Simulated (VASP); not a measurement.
# MgZn3Te4 (P-43m) in VASP: notebook, part 3 of 3

VASP 6.6.1. Earlier steps stand in the parts before.

### Step 5. Single point, r2SCAN

POSCAR reads:

```
MgZn3Te4
1.0
    6.2645666000      0.0000000000      0.0000000000
    0.0000000000      6.2645666000      0.0000000000
    0.0000000000      0.0000000000      6.2645666000
Mg Zn Te
1 3 4
Direct
    0.0000000000      0.0000000000      0.0000000000
    0.0000000000      0.5000000000      0.5000000000
    0.5000000000      0.0000000000      0.5000000000
    0.5000000000      0.5000000000      0.0000000000
    0.2567380000      0.2567380000      0.7432620000
    0.2567380000      0.7432620000      0.2567380000
    0.7432620000      0.2567380000      0.2567380000
    0.7432620000      0.7432620000      0.7432620000
```

INCAR.step1 reads:

```
PREC = Accurate ; ENCUT = 660
ISMEAR = 0 ; SIGMA = 0.02
LREAL = False ; LASPH = True
NELM = 120 ; NBANDS = 41
GGA = PE ; ALGO = Normal
EDIFF = 1E-5 ; LWAVE = True
LCHARG = False ; GGA_COMPAT = False
```

INCAR.step2 reads:

```
PREC = Accurate ; ENCUT = 660
EDIFF = 1E-6 ; ISMEAR = 0
SIGMA = 0.02 ; LREAL = False
LASPH = True ; NELM = 120
ALGO = Normal ; ISIF = 2
LWAVE = False ; LCHARG = False
METAGGA = R2SCAN ; LMIXTAU = True
NBANDS = 41 ; ISTART = 1
GGA_COMPAT = False
```

KPOINTS reads:

```
Automatic mesh
0
Gamma
  6 6 6
```

Potentials or basis: VASP PAW PBE potentials, release 64 (Mg, Zn, Te).

Run with:

```bash
cat potpaw_PBE.64/Mg/POTCAR potpaw_PBE.64/Zn/POTCAR potpaw_PBE.64/Te/POTCAR > POTCAR
cp INCAR.step1 INCAR
mpirun -np 1 vasp_std > vasp.out
cp INCAR.step2 INCAR
mpirun -np 1 vasp_std > vasp.out
```

OUTCAR:

```text
PREC = Accurate
   ENCUT = 660
   EDIFF = 1E-6
   ISMEAR = 0
   LREAL = False
   LASPH = True
   NELM = 120
   ISIF = 2
   METAGGA = R2SCAN
   ISTART = 1

 ion  position               nearest neighbor table
   1  0.000  0.000  0.000-   5 2.79   6 2.79   7 2.79   8 2.79
   2  0.000  0.500  0.500-   5 2.69   6 2.69   7 2.69   8 2.69
   3  0.500  0.000  0.500-   5 2.69   6 2.69   7 2.69   8 2.69
   4  0.500  0.500  0.000-   5 2.69   6 2.69   7 2.69   8 2.69
   5  0.257  0.257  0.743-   2 2.69   3 2.69   4 2.69   1 2.79
   6  0.257  0.743  0.257-   2 2.69   3 2.69   4 2.69   1 2.79
   7  0.743  0.257  0.257-   2 2.69   3 2.69   4 2.69   1 2.79
   8  0.743  0.743  0.743-   2 2.69   3 2.69   4 2.69   1 2.79

  LATTYP: Found a simple cubic cell.
 ALAT       =     6.2645666000

  Lattice vectors:

 A1 = (   6.2645666000,   0.0000000000,   0.0000000000)
 A2 = (   0.0000000000,   6.2645666000,   0.0000000000)
 A3 = (   0.0000000000,   0.0000000000,   6.2645666000)

[... 184 lines left out ...]
 val. band max:        2.2764061286   @ k =   0.0000   0.0000   0.0000
 cond. band min:       4.0465344880   @ k =   0.0000   0.0000   0.0000
 fundamental gap:      1.7701283593
 Fermi energy:         2.4189850298

 k-point     1 :       0.0000    0.0000    0.0000
  band No.  band energies     occupation
      1      -9.2481      2.00000
      2      -8.1920      2.00000
      3      -8.1920      2.00000
      4      -8.1920      2.00000
      5      -4.4701      2.00000
      6      -4.4701      2.00000
[... 869 lines left out ...]
     40       7.7961      0.00000
     41       8.0706      0.00000

------------------------ aborting loop because EDIFF is reached ----------------------------------------

  FORCE on cell =-STRESS in cart. coord.  units (eV):
  Direction    XX          YY          ZZ          XY          YZ          ZX
  --------------------------------------------------------------------------------------
  -------------------------------------------------------------------------------------
  Total       -1.9717105     -1.9717105     -1.9717105     -0.0000000      0.0000000      0.0000000
  in kB      -12.8493349    -12.8493349    -12.8493349     -0.0000000      0.0000000      0.0000000
  external PRESSURE =     -12.8493349 kB  Pullay stress =       0.0000000 kB

 VOLUME and BASIS-vectors are now :
 -----------------------------------------------------------------------------
  energy-cutoff  :      660.00
  volume of cell :      245.85
      direct lattice vectors                 reciprocal lattice vectors
     6.264566600  0.000000000  0.000000000     0.159627962  0.000000000  0.000000000
     0.000000000  6.264566600  0.000000000     0.000000000  0.159627962  0.000000000
     0.000000000  0.000000000  6.264566600     0.000000000  0.000000000  0.159627962

 POSITION                                       TOTAL-FORCE (eV/Angst)
 -----------------------------------------------------------------------------------
      0.00000      0.00000      0.00000        -0.000000      0.000000     -0.000000
      0.00000      3.13228      3.13228        -0.000000     -0.000000     -0.000000
      3.13228      0.00000      3.13228        -0.000000      0.000000     -0.000000
      3.13228      3.13228      0.00000         0.000000     -0.000000     -0.000000
      1.60835      1.60835      4.65621         0.011841      0.011841     -0.011841
      1.60835      4.65621      1.60835         0.011841     -0.011841      0.011841
      4.65621      1.60835      1.60835        -0.011841      0.011841      0.011841
      4.65621      4.65621      4.65621        -0.011841     -0.011841     -0.011841
 -----------------------------------------------------------------------------------
    total drift:                               -0.000000     -0.000000     -0.000000

  FREE ENERGIE OF THE ION-ELECTRON SYSTEM (eV)
  ---------------------------------------------------
  free  energy   TOTEN  =      -137.9041509218 eV

  energy  without entropy=     -137.9041509218  energy(sigma->0) =     -137.90415092
```

OUTCAR.step1:

```text
PREC = Accurate
   ENCUT = 660
   ISMEAR = 0
   LREAL = False
   LASPH = True
[... 1117 lines left out ...]
      1.60835      1.60835      4.65621        -0.004722     -0.004722      0.004722
      1.60835      4.65621      1.60835        -0.004722      0.004722     -0.004722
      4.65621      1.60835      1.60835         0.004722     -0.004722     -0.004722
      4.65621      4.65621      4.65621         0.004722      0.004722      0.004722
 -----------------------------------------------------------------------------------
    total drift:                               -0.000000     -0.000000     -0.000000

  FREE ENERGIE OF THE ION-ELECTRON SYSTEM (eV)
  ---------------------------------------------------
  free  energy   TOTEN  =       -21.8670435810 eV

  energy  without entropy=      -21.8670435810  energy(sigma->0) =      -21.86704358
```

Run time: 23 min. Hardware: 1 thread of Oxide Virtual Turin-like, shared host; peak memory 0.55 GiB.

Results:

* Free energy: -137.9042 eV
* Pressure: -1.3 GPa
* Largest force: 0.021 eV/Å
* Band gap on the k mesh: 1.77 eV

Forces on the atoms (eV/Å):
```
Mg   0.000  0.000  0.000
Zn   0.000  0.000  0.000
Zn   0.000  0.000  0.000
Zn   0.000  0.000  0.000
Te   0.012  0.012 -0.012
Te   0.012 -0.012  0.012
Te  -0.012  0.012  0.012
Te  -0.012 -0.012 -0.012
```

Levels at points of the mesh, in eV from the valence-band top:
| k point | band 28 | band 29 | band 30 | band 31 | band 32 | band 33 | band 34 | band 35 |
| --- | --- | --- | --- | --- | --- | --- | --- | --- |
| (0.00, 0.00, 0.00) | -1.82 | 0.00 | 0.00 | 0.00 | 1.77 | 2.73 | 2.73 | 2.90 |
| (0.50, 0.00, 0.00) | -1.21 | -1.21 | -0.92 | -0.92 | 3.13 | 3.48 | 4.13 | 4.15 |
| (0.50, 0.50, 0.00) | -0.86 | -0.76 | -0.73 | -0.73 | 3.55 | 3.55 | 3.81 | 4.49 |
| (0.50, 0.50, 0.50) | -0.71 | -0.68 | -0.68 | -0.68 | 2.22 | 2.22 | 2.22 | 3.63 |

Caveat: the PAW data sets were made with another functional, which shifts forces and pressure a little; spin-orbit coupling is left out, which moves the levels of the heavy elements. A k mesh can miss the band edges.

### Step 6. Overview

| level | potentials or basis | cutoff (eV) | smearing | gap on the mesh (eV) | pressure (GPa) | largest force (eV/Å) |
| --- | --- | --- | --- | --- | --- | --- |
| PBE | VASP PAW PBE potentials, release 64 (Mg, Zn, Te) | 600 | gaussian 0.01 eV | 1.24 | 0.0 | 0.01 |
| PBE | VASP PAW PBE potentials, release 64 (Mg, Zn, Te) | 600 | gaussian 0.02 eV | 1.24 | 0.0 | 0.01 |
| LDA | VASP PAW LDA potentials, release 64 (Mg, Zn, Te) | 600 | gaussian 0.02 eV | 1.05 | -3.5 | 0.12 |
| r2SCAN | VASP PAW PBE potentials, release 64 (Mg, Zn, Te) | 660 | gaussian 0.02 eV | 1.77 | -1.3 | 0.02 |

Alike in all rows: task single point; no spin polarisation; cell as given; k mesh 6 × 6 × 6.

Caveats: spin-orbit coupling is left out, which moves the levels of the heavy elements; the cell stands under tension (at least some runs); the PAW data sets were made with another functional, which shifts forces and pressure a little (at least some runs).

Total energies depend on the potentials used, so only differences within one code and one set of settings carry meaning.
